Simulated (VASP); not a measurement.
Wanted: the native input for a VASP 6.6.1 run.

| Item | Value |
| --- | --- |
| Task | single point |
| Functional | PBE |
| Dispersion | D3(BJ) |
| Potentials or basis | VASP PAW PBE potentials, release 64 (Ge_d) |
| Cutoff | 520 eV |
| k mesh | 12 × 12 × 1 |
| Occupations | gaussian, width 0.1 eV |
| Spin | no spin polarisation |
| Dipole correction | yes |
| Further INCAR settings | ALGO = Normal; EDIFF = 1e-06; NBANDS = 21 |

The structure of Ge lies in POSCAR:

```
Ge
1.0
    3.7710000000      0.0000000000      0.0000000000
   -1.8855000000      3.2657817977      0.0000000000
    0.0000000000      0.0000000000     28.0000000000
Ge
2
Direct
    0.3333333333      0.6666666667      0.5078571429
    0.6666666667      0.3333333333      0.4921428571
```

These files were run (other wordings do the same):

INCAR

```
SYSTEM = Ge
ALGO = Normal ; DIPOL = 0.5 0.5 0.500
EDIFF = 1E-6 ; ENCUT = 520
GGA = PE ; IDIPOL = 3
ISIF = 2 ; ISMEAR = 0
IVDW = 12 ; LASPH = .True.
LCHARG = .False. ; LDIPOL = .True.
LREAL = .False. ; LWAVE = .False.
NBANDS = 21 ; NELM = 60
PREC = Accurate ; SIGMA = 0.1
```

KPOINTS

```
k-points
0
Gamma
  12 12 1
  0 0 0
```

Potentials or basis: VASP PAW PBE potentials, release 64 (Ge_d).

The run is started by

```console
$ cat potpaw_PBE.64/Ge_d/POTCAR > POTCAR
$ mpirun -np 1 vasp_std > vasp.out
```

Results of the run:

```yaml
Largest_force: 1.086 eV/Å
Band_gap_on_the_k_mesh: zero (filled and empty bands touch)
Dispersion_energy_per_atom: -0.175 eV
```

It took 100 s on 1 thread of Intel(R) Xeon(R) 6975P-C (Granite Rapids) (shared host), peak memory 0.46 GiB.
